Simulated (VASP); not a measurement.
B5Ru: relaxation of cell and atoms with PBE

B5Ru:

```xyz
6
Lattice="0.0000 2.8028 2.8028 2.8028 0.0000 2.8028 2.8028 2.8028 0.0000" Properties=species:S:1:pos:R:3 pbc="T T T"
B     2.0883    3.5173    2.0883
B     3.5173    3.5173    3.5173
B     3.5173    2.0883    2.0883
B     2.0883    2.0883    3.5173
B     0.0000    0.0000    0.0000
Ru    1.4014    1.4014    1.4014
```

The cell was generated, and may not be a known phase.

```
Program                : VASP 6.6.1
Task                   : relaxation of cell and atoms
Functional             : PBE
Potentials or basis    : VASP PAW PBE potentials, release 64 (B, Ru_pv)
Cutoff                 : 500 eV
k mesh                 : 12 × 12 × 12
Occupations            : gaussian, width 0.1 eV
Spin                   : no spin polarisation
Dipole correction      : no
Further INCAR settings : ALGO = Normal; EDIFF = 1e-07; IBRION = 2; EDIFFG = -0.01; NSW = 100; ISIF = 3
```

```
Relaxed volume                        : 7.33 Å³/atom
Relaxed cell                          : a = 3.962 Å, b = 3.962 Å, c = 3.962 Å, α = 60.00°, β = 60.00°, γ = 60.00°
Space group after relaxing (to 0.1 Å) : F-43m (No. 216)
Energy gained by relaxing             : 0.0 meV/atom
Ionic steps                           : 4
Pressure after relaxing               : 0.0 GPa
Largest force after relaxing          : 0.004 eV/Å
Band gap on the k mesh                : zero (an odd number of electrons rules out a gap without spin polarisation)
```

Forces in eV/Å, atoms in the order of the input:
```
B   -0.002  0.002 -0.002
B    0.002  0.002  0.002
B    0.002 -0.002 -0.002
B   -0.002 -0.002  0.002
B    0.000  0.000  0.000
Ru   0.000  0.000  0.000
```

The path:
```tsv
step	energy change (eV)	largest force (eV/Å)	pressure (GPa)	volume (Å³)
1	0.0000	0.0332	-0.36	44.04
2	-0.0002	0.0163	0.32	43.93
3	-0.0002	0.0194	0.19	43.95
4	-0.0003	0.0038	0.05	43.97
```

Final structure:
```
B Ru
1.0
     0.00000    2.80146    2.80146
     2.80146    0.00000    2.80146
     2.80146    2.80146    0.00000
B Ru
5 1
Direct
  0.62774 0.11679 0.62774
  0.62774 0.62774 0.62774
  0.11679 0.62774 0.62774
  0.62774 0.62774 0.11679
  0.00000 0.00000 0.00000
  0.25000 0.25000 0.25000
```

Levels at points of the mesh, in eV from the Fermi level:
```csv
k point,band 11,band 12,band 13,band 14,band 15,band 16,band 17,band 18
"(0.00, 0.00, 0.00)",-4.49,-4.49,-4.49,-4.00,0.87,0.87,0.87,1.78
"(0.50, 0.00, 0.00)",-5.15,-4.86,-4.86,0.17,0.37,0.37,0.81,2.60
"(0.50, 0.50, 0.00)",-4.59,-4.59,-3.47,-1.19,0.81,1.37,1.59,1.59
```

Run time: 2.5 min on 1 thread of Intel Xeon 8481C, on a shared host, peak memory 0.21 GiB.

Caveat: an odd number of electrons without spin polarisation forces a metal; a magnetic or distorted state may lie lower.
